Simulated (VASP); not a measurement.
# AgI (P6_3mc) in VASP: elastic constants with LDA

Aim: the elastic constants of AgI with LDA.

Program: VASP 6.6.1. These are calculated values, not measurements. Logs are shortened: lines on timing, memory, paths and dates and some standing lists are left out, and cuts for length are marked.

## 1. The cell of the first run

Symmetry: P6_3mc, No. 186, hexagonal system. Conventional cell: a = 4.485 Å, b = 4.485 Å, c = 7.341 Å, α = 90.00°, β = 90.00°, γ = 120.00°. Within 3.6 Å of Ag (site symmetry 3m) lie 4 I at 2.75 Å. Within 3.6 Å of I (site symmetry 3m) lie 4 Ag at 2.75 Å.

## 2. Elastic constants, LDA

INCAR reads:

```
PREC = Accurate ; ENCUT = 500
EDIFF = 1E-8 ; ISMEAR = 0
SIGMA = 0.01 ; LREAL = F
LASPH = T ; NELM = 120
ALGO = Normal ; ISIF = 3
LWAVE = F ; LCHARG = F
IBRION = 6 ; NFREE = 2
POTIM = 0.015 ; NSW = 1
GGA_COMPAT = F
```

KPOINTS reads:

```
Automatic mesh
0
Gamma
  6 6 4
```

POSCAR reads:

```
AgI
1.0
    4.4849896914      0.0000000000      0.0000000000
   -2.2424948457      3.8841150085      0.0000000000
    0.0000000000      0.0000000000      7.3405745134
Ag I
2 2
Direct
    0.6666666667      0.3333333333      0.6277265145
    0.3333333333      0.6666666667      0.1277265145
    0.6666666667      0.3333333333      0.0022734855
    0.3333333333      0.6666666667      0.5022734855
```

Potentials or basis: VASP PAW LDA potentials, release 64 (Ag, I).

Started as:

```console
> cat potpaw_LDA.64/Ag/POTCAR potpaw_LDA.64/I/POTCAR > POTCAR
> mpirun -np 1 vasp_std > vasp.out
```

OUTCAR:

```text
PREC = Accurate
   ENCUT = 500
   EDIFF = 1E-8
   ISMEAR = 0
   LREAL = F
   LASPH = T
   NELM = 120
   ISIF = 3
   IBRION = 6
   NFREE = 2
   POTIM = 0.015
   NSW = 1

 ion  position               nearest neighbor table
   1  0.667  0.333  0.628-   4 2.75   4 2.75   4 2.75   3 2.75
   2  0.333  0.667  0.128-   3 2.75   3 2.75   3 2.75   4 2.75
   3  0.667  0.333  0.002-   2 2.75   2 2.75   2 2.75   1 2.75
   4  0.333  0.667  0.502-   1 2.75   1 2.75   1 2.75   2 2.75

  LATTYP: Found a hexagonal cell.
 ALAT       =     4.4849896914
 C/A-ratio  =     1.6366981907

  Lattice vectors:

 A1 = (   4.4849896914,   0.0000000000,   0.0000000000)
 A2 = (  -2.2424948457,   3.8841150085,   0.0000000000)
 A3 = (   0.0000000000,   0.0000000000,   7.3405745134)

Analysis of symmetry for initial positions (statically):
=====================================================================
 Subroutine PRICEL returns:
 Original cell was already a primitive cell.

 Routine SETGRP: Setting up the symmetry group for a
 hexagonal supercell.

 Subroutine GETGRP returns: Found 12 space group operations
 (whereof  6 operations were pure point group operations)
 out of a pool of 24 trial point group operations.

The static configuration has the point symmetry C_3v.
 The point group associated with its full space group is C_6v.

Analysis of symmetry for dynamics (positions and initial velocities):
=====================================================================
 Subroutine PRICEL returns:
 Original cell was already a primitive cell.

 Routine SETGRP: Setting up the symmetry group for a
 hexagonal supercell.

 Subroutine GETGRP returns: Found 12 space group operations
 (whereof  6 operations were pure point group operations)
 out of a pool of 24 trial point group operations.

The dynamic configuration has the point symmetry C_3v.
 The point group associated with its full space group is C_6v.

 Subroutine INISYM returns: Found 12 space group operations
[... 343 lines left out ...]
  ext. energy  EPLUGINS =         0.00000000
  ---------------------------------------------------
  free energy    TOTEN  =       -12.24451764 eV

  energy without entropy =      -12.24451764  energy(sigma->0) =      -12.24451764

 E-fermi :   3.7705     XC(G=0):  -9.1579

 val. band max:        3.7169310851   @ k =   0.0000   0.0000   0.0000
 cond. band min:       4.8455227572   @ k =   0.0000   0.0000   0.0000
 fundamental gap:      1.1285916721
 Fermi energy:         3.7705474347

 k-point     1 :       0.0000    0.0000    0.0000
  band No.  band energies     occupation
      1      -9.5452      2.00000
      2      -9.1863      2.00000
      3      -0.9803      2.00000
      4      -0.9570      2.00000
      5      -0.9494      2.00000
      6      -0.9494      2.00000
[... 620 lines left out ...]
  FREE ENERGIE OF THE ION-ELECTRON SYSTEM (eV)
  ---------------------------------------------------
  free  energy   TOTEN  =       -12.2445176351 eV

  energy  without entropy=      -12.2445176351  energy(sigma->0) =      -12.24451764

 INTERNAL STRAIN TENSORS FROM STRAINED CELLS
 ============================================

 INTERNAL STRAIN TENSOR FOR ION    1 for displacements in x,y,z  (eV/Angst):
          X           Y           Z          XY          YZ          ZX
  --------------------------------------------------------------------------------
  x    -0.00000     0.00000    -0.00000     4.35893     0.00000    -3.07208
  y     4.36883    -4.39530    -0.00000    -0.00004    -3.07113     0.00006
  z    -3.16921    -3.16729     6.06513     0.00020     0.00151    -0.00001

 INTERNAL STRAIN TENSORS FROM DISPLACED ATOMS
 ============================================

 INTERNAL STRAIN TENSOR FOR ION    1 for displacements in x,y,z  (eV/Angst):
          X           Y           Z          XY          YZ          ZX
  --------------------------------------------------------------------------------
  x     0.00000     0.00000    -0.00000     4.35868     0.00000    -3.07073
  y     4.35868    -4.35868     0.00000    -0.00000    -3.07073     0.00000
  z    -3.13673    -3.13673     6.04026    -0.00000     0.00000     0.00000

 INTERNAL STRAIN TENSOR FOR ION    4 for displacements in x,y,z  (eV/Angst):
          X           Y           Z          XY          YZ          ZX
  --------------------------------------------------------------------------------
  x     0.00000     0.00000     0.00000    -5.26411     0.00000     3.07161
  y    -5.26411     5.26411     0.00000     0.00000     3.07161     0.00000
  z     3.14941     3.14941    -6.00164     0.00000     0.00000     0.00000

 Eigenvectors and eigenvalues of the dynamical matrix
 ----------------------------------------------------

   1 f  =    4.023444 THz    25.280046 2PiTHz  134.207657 cm-1    16.639621 meV
             X         Y         Z           dx          dy          dz
      2.242495  1.294705  4.607873    -0.000000   -0.000000    0.339730
     -0.000000  2.589410  0.937586     0.000000   -0.000000   -0.339730
      2.242495  1.294705  0.016689    -0.000000    0.000000   -0.620148
     -0.000000  2.589410  3.686976     0.000000   -0.000000    0.620148
[... 71 lines left out ...]
  12 f/i=    0.000729 THz     0.004583 2PiTHz    0.024329 cm-1     0.003016 meV
             X         Y         Z           dx          dy          dz
      2.242495  1.294705  4.607873     0.474819    0.066165   -0.000000
     -0.000000  2.589410  0.937586     0.474819    0.066165   -0.000000
      2.242495  1.294705  0.016689     0.514804    0.071737   -0.000000
     -0.000000  2.589410  3.686976     0.514804    0.071737   -0.000000

--------------------------------------------------------------------------------------------------------

 ELASTIC MODULI CONTR FROM IONIC RELAXATION (kBar)
 Direction    XX          YY          ZZ          XY          YZ          ZX
 --------------------------------------------------------------------------------
 XX        -257.9759     93.3134    157.7160     -0.0000     -0.0000     -0.0000
 YY          93.3134   -257.9759    157.7160     -0.0000      0.0000      0.0000
 ZZ         157.7160    157.7160   -302.1251      0.0000     -0.0000     -0.0000
 XY          -0.0000     -0.0000      0.0000   -175.6447      0.0000      0.0000
 YZ           0.0000     -0.0000     -0.0000      0.0000    -77.2684      0.0000
 ZX          -0.0000      0.0000     -0.0000      0.0000      0.0000    -77.2684
 --------------------------------------------------------------------------------

 TOTAL ELASTIC MODULI (kBar)
 Direction    XX          YY          ZZ          XY          YZ          ZX
 --------------------------------------------------------------------------------
 XX         503.0147    375.1308    342.7008     -0.0000     -0.0000     -0.0000
 YY         375.1308    503.0147    342.7008     -0.0000      0.0000      0.0000
 ZZ         342.7008    342.7008    573.4383      0.0000     -0.0000     -0.0000
 XY          -0.0000     -0.0000      0.0000     63.9419      0.0000      0.0000
 YZ           0.0000     -0.0000     -0.0000      0.0000     58.2733      0.0000
 ZX          -0.0000      0.0000     -0.0000      0.0000      0.0000     58.2733
 --------------------------------------------------------------------------------
```

It took 35 min on 1 thread of Oxide Virtual Turin-like, shared host; peak memory 0.4 GiB.

Results:

```yaml
Voigt_bulk_modulus: 41 GPa
Highest_phonon_frequency_at_Γ_LO-TO_splitting_left_out: 134 cm⁻¹
```

Phonon frequencies in cm⁻¹ (negative: imaginary):
```
              q point                             frequencies
(0.000, 0.000, 0.000)  0 0 0 20 20 84 118 119 119 125 125 134
```

Elastic tensor in Voigt notation (GPa, in the Cartesian axes of the cell as first typed):
```
50 38 34  0  0  0
38 50 34  0  0  0
34 34 57  0  0  0
 0  0  0  6  0  0
 0  0  0  0  6  0
 0  0  0  0  0  6
```

Clamped-ion elastic tensor (GPa):
```
76 28 18  0  0  0
28 76 18  0  0  0
18 18 88  0  0  0
 0  0  0 14  0  0
 0  0  0  0 14  0
 0  0  0  0  0 24
```

Caveat: spin-orbit coupling is left out, which moves the levels of the heavy elements.
